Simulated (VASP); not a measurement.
# Si6Ni3Ge in VASP: relaxation of the atoms with PBEsol

Aim: the relaxation of the atoms of Si6Ni3Ge with PBEsol.

Everything below comes from runs of VASP 6.6.1. Logs are shortened: lines on timing, memory, paths and dates and some standing lists are left out, and cuts for length are marked.

## Step 1: The cell of the first run

The cell holds a slab with vacuum, 10 atoms: a = 3.812 Å, b = 3.812 Å, c = 25.739 Å, α = 90.00°, β = 90.00°, γ = 90.00°.

## Step 2: Relaxation of the atoms, PBEsol

The input, INCAR:

```
  ALGO = Fast
  DIPOL = 0.5 0.5 0.474
  EDIFF = 1E-6
  EDIFFG = -0.03
  ENCUT = 520
  GGA = PS
  IBRION = 2
  IDIPOL = 3
  ISIF = 2
  ISMEAR = 0
  KPAR = 4
  LASPH = T
  LCHARG = F
  LDIPOL = T
  LREAL = F
  LWAVE = F
  NELM = 100
  NSW = 90
  PREC = Accurate
  SIGMA = 0.1
```

The input, KPOINTS:

```
k-points
0
Gamma
  8 8 1
```

The input, POSCAR:

```
Si6Ni3Ge
1.0
    3.8123023665      0.0000000000      0.0000000000
    0.0000000000      3.8123023665      0.0000000000
    0.0000000000      0.0000000000     25.7392621383
Si Ni Ge
6 3 1
Selective dynamics
Direct
    0.5000000000      0.0000000000      0.3302347967  F F F
    0.0000000000      0.5000000000      0.3302347967  F F F
    0.0000000000      0.5000000000      0.4349660373  F F F
    0.5000000000      0.0000000000      0.4349660373  F F F
    0.5000000000      0.0000000000      0.5404273350  T T T
    0.0000000000      0.5000000000      0.5404273350  T T T
    0.5000000000      0.5000000000      0.3826004170  F F F
    0.0000000000      0.0000000000      0.4845853034  T T T
    0.5000000000      0.5000000000      0.5840765962  T T T
    0.5000000000      0.5000000000      0.6788734085  T T T
```

Potentials or basis: VASP PAW PBE potentials, release 64 (Si, Ni, Ge_d).

The run is started by

```bash
$ cat potpaw_PBE.64/Si/POTCAR potpaw_PBE.64/Ni/POTCAR potpaw_PBE.64/Ge_d/POTCAR > POTCAR
$ mpirun -np 4 vasp_std > vasp.out
```

OUTCAR:

```text
EDIFF = 1E-6
   EDIFFG = -0.03
   ENCUT = 520
   GGA = PS
   IBRION = 2
   ISIF = 2
   ISMEAR = 0
   LASPH = T
   LREAL = F
   NELM = 100
   NSW = 90
   PREC = Accurate

 ion  position               nearest neighbor table
   1  0.500  0.000  0.330-   7 2.33   7 2.33   2 2.70   2 2.70   2 2.70   2 2.70   4 2.70
   2  0.000  0.500  0.330-   7 2.33   7 2.33   1 2.70   1 2.70   1 2.70   1 2.70   3 2.70
   3  0.000  0.500  0.435-   8 2.29   8 2.29   7 2.33   7 2.33   4 2.70   4 2.70   4 2.70   4 2.70
                             2 2.70   6 2.71
   4  0.500  0.000  0.435-   8 2.29   8 2.29   7 2.33   7 2.33   3 2.70   3 2.70   3 2.70   3 2.70
                             1 2.70   5 2.71
   5  0.500  0.000  0.540-   9 2.21   9 2.21   8 2.39   8 2.39   6 2.70   6 2.70   6 2.70   6 2.70
                             4 2.71
   6  0.000  0.500  0.540-   9 2.21   9 2.21   8 2.39   8 2.39   5 2.70   5 2.70   5 2.70   5 2.70
                             3 2.71
   7  0.500  0.500  0.383-   1 2.33   2 2.33   3 2.33   4 2.33   1 2.33   4 2.33   2 2.33   3 2.33

   8  0.000  0.000  0.485-   3 2.29   4 2.29   3 2.29   4 2.29   5 2.39   6 2.39   6 2.39   5 2.39

   9  0.500  0.500  0.584-   5 2.21   6 2.21   5 2.21   6 2.21  10 2.44
  10  0.500  0.500  0.679-   9 2.44

  LATTYP: Found a simple tetragonal cell.
 ALAT       =     3.8123023665
 C/A-ratio  =     6.7516318654

  Lattice vectors:

 A1 = (   3.8123023665,   0.0000000000,   0.0000000000)
 A2 = (   0.0000000000,   3.8123023665,   0.0000000000)
 A3 = (   0.0000000000,   0.0000000000,  25.7392621383)

Analysis of symmetry for initial positions (statically):
=====================================================================
 Subroutine PRICEL returns:
 Original cell was already a primitive cell.

 Routine SETGRP: Setting up the symmetry group for a
 simple tetragonal supercell.

 Subroutine GETGRP returns: Found  8 space group operations
 (whereof  8 operations were pure point group operations)
 out of a pool of 16 trial point group operations.

The static configuration has the point symmetry C_4v.

Analysis of symmetry for dynamics (positions and initial velocities):
=====================================================================
 Subroutine PRICEL returns:
 Original cell was already a primitive cell.

 Routine SETGRP: Setting up the symmetry group for a
 simple tetragonal supercell.

 Subroutine GETGRP returns: Found  8 space group operations
 (whereof  8 operations were pure point group operations)
 out of a pool of 16 trial point group operations.

The dynamic configuration has the point symmetry C_4v.

Analysis of constrained symmetry for selective dynamics:
=====================================================================
 Subroutine PRICEL returns:
 Original cell was already a primitive cell.

 Routine SETGRP: Setting up the symmetry group for a
 simple tetragonal supercell.

 Subroutine GETGRP returns: Found  8 space group operations
 (whereof  8 operations were pure point group operations)
 out of a pool of 16 trial point group operations.

The constrained configuration has the point symmetry C_4v.

 Subroutine INISYM returns: Found  8 space group operations
 (whereof  8 operations are pure point group operations),
 and found     1 'primitive' translations

----------------------------------------------------------------------------------------

                                     Primitive cell

  volume of cell :     374.0854

  direct lattice vectors                    reciprocal lattice vectors
     3.812302366  0.000000000  0.000000000     0.262308680  0.000000000  0.000000000
     0.000000000  3.812302366  0.000000000     0.000000000  0.262308680  0.000000000
     0.000000000  0.000000000 25.739262138     0.000000000  0.000000000  0.038851153

  length of vectors
     3.812302366  3.812302366 25.739262138     0.262308680  0.262308680  0.038851153

  position of ions in fractional coordinates (direct lattice)
     0.500000000  0.000000000  0.330234797
     0.000000000  0.500000000  0.330234797
     0.000000000  0.500000000  0.434966037
     0.500000000  0.000000000  0.434966037
     0.500000000  0.000000000  0.540427335
     0.000000000  0.500000000  0.540427335
     0.500000000  0.500000000  0.382600417
     0.000000000  0.000000000  0.484585303
     0.500000000  0.500000000  0.584076596
     0.500000000  0.500000000  0.678873409

  ion indices of the primitive-cell ions
   primitive index   ion index
                 1           1
                 2           2
                 3           3
                 4           4
                 5           5
                 6           6
                 7           7
                 8           8
[... 23 lines left out ...]

 Subroutine IBZKPT returns following result:
 ===========================================

 Found     15 irreducible k-points:

 Following reciprocal coordinates:
            Coordinates               Weight
  0.000000  0.000000  0.000000      1.000000
  0.125000  0.000000  0.000000      4.000000
  0.250000  0.000000  0.000000      4.000000
  0.375000  0.000000  0.000000      4.000000
  0.500000  0.000000  0.000000      2.000000
  0.125000  0.125000  0.000000      4.000000
  0.250000  0.125000  0.000000      8.000000
  0.375000  0.125000  0.000000      8.000000
  0.500000  0.125000  0.000000      4.000000
  0.250000  0.250000  0.000000      4.000000
  0.375000  0.250000  0.000000      8.000000
  0.500000  0.250000  0.000000      4.000000
  0.375000  0.375000  0.000000      4.000000
  0.500000  0.375000  0.000000      4.000000
  0.500000  0.500000  0.000000      1.000000
   k-points           NKPTS =     15   k-points in BZ     NKDIM =     15   number of bands    NBANDS=     40
   number of dos      NEDOS =    301   number of ions     NIONS =     10
   total plane-waves  NPLWV = 150528
   dimension x,y,z NGX =    28 NGY =   28 NGZ =  192
   dimension x,y,z NGXF=    56 NGYF=   56 NGZF=  384
   ions per type =               6   3   1
   NGX,Y,Z   is equivalent  to a cutoff of  12.21, 12.21, 12.40 a.u.
   NGXF,Y,Z  is equivalent  to a cutoff of  24.42, 24.42, 24.80 a.u.
 SYSTEM =  unknown system
   PREC   = accura    normal or accurate (medium, high low for compatibility)
   ISTART =      0    job   : 0-new  1-cont  2-samecut
   ICHARG =      2    charge: 1-file 2-atom 10-const
   ISPIN  =      1    spin polarized calculation?
   LNONCOLLINEAR =      F non collinear calculations
   LSORBIT =      F    spin-orbit coupling
   LASPH  =      T    aspherical Exc in radial PAW
   ENCUT  =  520.0 eV  38.22 Ry    6.18 a.u.   7.09  7.09 47.86*2*pi/ulx,y,z
   NELM   =    100;   NELMIN=  2; NELMDL= -5     # of ELM steps
   EDIFF  = 0.1E-05   stopping-criterion for ELM
   LREAL  =      F    real-space projection
   EDIFFG = -.3E-01   stopping-criterion for IOM
   NSW    =     90    number of steps for IOM
   IBRION =      2    ionic relax: 0-MD 1-quasi-New 2-CG
   NFREE  =      1    steps in history (QN), initial steepest desc. (CG)
   ISIF   =      2    stress and relaxation
   ISYM   =      2    0-nonsym 1-usesym 2-fastsym
   POTIM  = 0.5000    time-step for ionic-motion
   TEBEG  =    0.0;   TEEND  =   0.0 temperature during run
   PSTRESS=    0.0 pullay stress
   NELECT =      68.0000    total number of electrons
   NUPDOWN=      -1.0000    fix difference up-down
   EMIN   =  10.00;   EMAX   =-10.00  energy-range for DOS
   EFERMI =   0.00;   METHOD = LEGACY
   ISMEAR =     0;   SIGMA  =   0.10  broadening in eV -4-tet -1-fermi 0-gaus
   EFERMI_NEDOS =   21; number of points for ismear=-14 and -15
   IALGO  =     68    algorithm
   IMIX   =      4    mixing-type and parameters
     AMIX     =   0.40;   BMIX     =  1.00
     AMIX_MAG =   1.60;   BMIX_MAG =  1.00
  volume/ion in A,a.u.               =      37.41       252.45
  Fermi-wavevector in a.u.,A,eV,Ry     =   0.927372  1.752480 11.701279  0.860020
  Thomas-Fermi vector in A             =   2.053435
   LORBIT       =      0    0 simple, 1 ext, 2 COOP (PROOUT), +10 PAW based schemes
   GGA     = PS    functional components
   LHFCALC =     F    Hartree Fock is set to
   AEXX    =    0.0000 exact exchange contribution
   IVDW    =     0    specifies the selected vdW correction
   LEPSILON=     F    determine dielectric tensor
   LRPA    =     F    only Hartree local field effects (RPA)
 conjugate gradient relaxation of ions
 non-spin polarized calculation
 RMM-DIIS sequential band-by-band and
 Gauss-broadening in eV      SIGMA  =   0.10
  energy-cutoff  :      520.00
  volume of cell :      374.09
 maximum number of plane-waves:     10106
   NGX = 15   NGY = 15   NGZ = 95

--------------------------------------- Ionic step        1  -------------------------------------------

 number of electron      68.0000033 magnetization

 Free energy of the ion-electron system (eV)
  ---------------------------------------------------
  ext. energy  EPLUGINS =         0.00000000
  ---------------------------------------------------
  free energy    TOTEN  =       -57.04679453 eV

  energy without entropy =      -57.01575479  energy(sigma->0) =      -57.03127466

------------------------ aborting loop because EDIFF is reached ----------------------------------------

  FORCE on cell =-STRESS in cart. coord.  units (eV):
  Direction    XX          YY          ZZ          XY          YZ          ZX
  --------------------------------------------------------------------------------------
  -------------------------------------------------------------------------------------
  Total       -3.9598232     -3.9598232     -2.4558479      0.0000000     -0.0000000      0.0000000
  in kB      -16.9596000    -16.9596000    -10.5181965      0.0000000     -0.0000000      0.0000000
  external PRESSURE =     -14.8124655 kB  Pullay stress =       0.0000000 kB
[... 69 lines left out ...]
  FREE ENERGIE OF THE ION-ELECTRON SYSTEM (eV)
  ---------------------------------------------------
  free  energy   TOTEN  =       -57.1726937176 eV

  energy  without entropy=      -57.1377196669  energy(sigma->0) =      -57.15520669

 dipolmoment           0.000000      0.000000      0.003688 electrons x Angstroem

--------------------------------------- Ionic step        3  -------------------------------------------

 number of electron      68.0000043 magnetization

------------------------ aborting loop because EDIFF is reached ----------------------------------------
[... 33 lines left out ...]
  FREE ENERGIE OF THE ION-ELECTRON SYSTEM (eV)
  ---------------------------------------------------
  free  energy   TOTEN  =       -57.1950764278 eV

  energy  without entropy=      -57.1591880674  energy(sigma->0) =      -57.17713225

 vacuum level on the upper side and lower side of the slab       (xc-potential included)        -0.149        -0.016

[... ionic steps 4 to 11 ...]

--------------------------------------- Ionic step       12  -------------------------------------------

 number of electron      68.0000042 magnetization

------------------------ aborting loop because EDIFF is reached ----------------------------------------
[... 83 lines left out ...]
--------------------------------------- Ionic step       14  -------------------------------------------

 number of electron      68.0000049 magnetization

 dipolmoment           0.000000      0.000000     -0.014790 electrons x Angstroem

 Free energy of the ion-electron system (eV)
  ---------------------------------------------------
  ext. energy  EPLUGINS =         0.00000000
  ---------------------------------------------------
  free energy    TOTEN  =       -57.23175590 eV

  energy without entropy =      -57.19588109  energy(sigma->0) =      -57.21381849

 E-fermi :   0.5324     XC(G=0):  -5.2116

 val. band max:        0.5193266530   @ k =   0.5000   0.2500   0.0000
 cond. band min:       0.5730867177   @ k =   0.3750   0.1250   0.0000
 fundamental gap:      0.0537600646
 Fermi energy:         0.5324494618

 k-point     1 :       0.0000    0.0000    0.0000
  band No.  band energies     occupation
      1     -24.3265      2.00000
      2     -24.3188      2.00000
      3     -24.2038      2.00000
      4     -24.2038      2.00000
      5     -24.1968      2.00000
      6     -12.6394      2.00000
[... 634 lines left out ...]
     39       2.5505      0.00000
     40       2.5505      0.00000

------------------------ aborting loop because EDIFF is reached ----------------------------------------

 vacuum level on the upper side and lower side of the slab       (xc-potential included)        -0.114         0.063

  FORCE on cell =-STRESS in cart. coord.  units (eV):
  Direction    XX          YY          ZZ          XY          YZ          ZX
  --------------------------------------------------------------------------------------
  -------------------------------------------------------------------------------------
  Total       -3.4492243     -3.4492243      0.3603648      0.0000000      0.0000000      0.0000000
  in kB      -14.7727468    -14.7727468      1.5434130      0.0000000      0.0000000      0.0000000
  external PRESSURE =      -9.3340269 kB  Pullay stress =       0.0000000 kB
[... 25 lines left out ...]
  FREE ENERGIE OF THE ION-ELECTRON SYSTEM (eV)
  ---------------------------------------------------
  free  energy   TOTEN  =       -57.2317558983 eV

  energy  without entropy=      -57.1958810866  energy(sigma->0) =      -57.21381849

 reached required accuracy - stopping structural energy minimisation

 vacuum level on the upper side and lower side of the slab         5.148         5.330
```

Run time: 25 min. Hardware: 4 MPI ranks of Oxide Virtual Turin-like, shared host; peak memory 0.55 GiB.

What came out:

| Property | Result |
| --- | --- |
| Free energy | -57.2318 eV |
| Energy gained by relaxing | 18.5 meV/atom |
| Ionic steps | 14 |
| Band gap on the k mesh | zero (bands 34 and 35 overlap by 2.26 eV) |

Step by step:
```
step  energy change (eV)  largest force on free atoms (eV/Å)  pressure (GPa)
   1              0.0000                              1.4100           -1.48
   2             -0.1259                              0.7626           -1.60
   3             -0.1483                              0.3457           -1.58
   4             -0.1485                              0.3985           -1.59
   5             -0.1635                              0.2489           -1.50
   6             -0.1740                              0.3678           -1.33
   7             -0.1775                              0.1289           -1.23
   8             -0.1779                              0.0922           -1.27
   9             -0.1795                              0.0774           -1.21
  10             -0.1830                              0.0798           -1.11
  11             -0.1825                              0.1584           -0.85
  12             -0.1841                              0.1123           -0.98
  13             -0.1848                              0.0600           -0.92
  14             -0.1850                              0.0296           -0.93
```

Final structure:
```xyz
10
Lattice="3.8123 0.0000 0.0000 0.0000 3.8123 0.0000 0.0000 0.0000 25.7393" Properties=species:S:1:pos:R:3 pbc="T T T"
Si    1.9062    0.0000    8.5000
Si    0.0000    1.9062    8.5000
Si    0.0000    1.9062   11.1957
Si    1.9062    0.0000   11.1957
Si    1.9062    0.0000   13.8828
Si    0.0000    1.9062   13.8828
Ni    1.9062    1.9062    9.8479
Ni    0.0000    0.0000   12.5059
Ni    1.9062    1.9062   15.0588
Ge    1.9062    1.9062   17.2568
```

Caveat: the PAW data sets were made with another functional, which shifts forces and pressure a little.

The gap in the log of VASP goes by the Fermi energy; the results here count the filled bands.